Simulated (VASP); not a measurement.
Set up this calculation in VASP 6.6.1, as the native input.

```yaml
Task: single point
Functional: PBE
Potentials_or_basis: VASP PAW PBE potentials, release 64 (Ho_3, B, N), 4f in core
Cutoff: 600 eV
k_mesh: 6 × 6 × 6
Occupations: gaussian, width 0.1 eV
Spin: no spin polarisation
Dipole_correction: no
Further_INCAR_settings: ALGO = Normal; EDIFF = 1e-06; NBANDS = 27
```

The structure of Ho2BN3 lies in POSCAR:

```
Ho2BN3
1.0
    7.2057305290      0.0000000000      0.0000000000
   -3.6028652645      6.2403456909      0.0000000000
    0.0000000000      0.0000000000      6.2778497140
Ho B N
2 1 3
Direct
    0.3333333333      0.6666666667      0.0000000000
    0.6666666667      0.3333333333      0.0000000000
    0.0000000000      0.0000000000      0.0000000000
    0.5000000000      0.0000000000      0.0000000000
    0.0000000000      0.5000000000      0.0000000000
    0.5000000000      0.5000000000      0.0000000000
```

The cell was generated, and may not be a known phase.

The input as run:

INCAR

```
SYSTEM = Ho2BN3
PREC = Accurate ; ENCUT = 600
EDIFF = 1E-6 ; ISMEAR = 0
SIGMA = 0.1 ; LREAL = .FALSE.
LASPH = .TRUE. ; NELM = 200
ALGO = Normal ; ISIF = 2
LWAVE = .FALSE. ; LCHARG = .FALSE.
GGA = PE ; NBANDS = 27
GGA_COMPAT = .FALSE. ; LMAXMIX = 6
```

KPOINTS

```
regular mesh
0
G
  6 6 6
  0 0 0
```

Potentials or basis: VASP PAW PBE potentials, release 64 (Ho_3, B, N), 4f in core.

Run with:

```console
$ cat potpaw_PBE.64/Ho_3/POTCAR potpaw_PBE.64/B/POTCAR potpaw_PBE.64/N/POTCAR > POTCAR
$ mpirun -np 1 vasp_std > vasp.out
```

Results of the run:

| Quantity | Value |
| --- | --- |
| Pressure | 0.3 GPa |
| Band gap on the k mesh | zero (bands 18 and 19 overlap by 0.39 eV) |

Caveat: spin-orbit coupling is left out, which moves the levels of the heavy elements; the 4f electrons are frozen in the core, so they carry no moment and show no levels; the run has no spin polarisation.

Run time: 6.3 min on 1 thread of Intel(R) Xeon(R) Platinum 8259CL CPU @ 2.50GHz (Skylake/Cascade Lake), with other jobs on the host, peak memory 0.59 GiB.
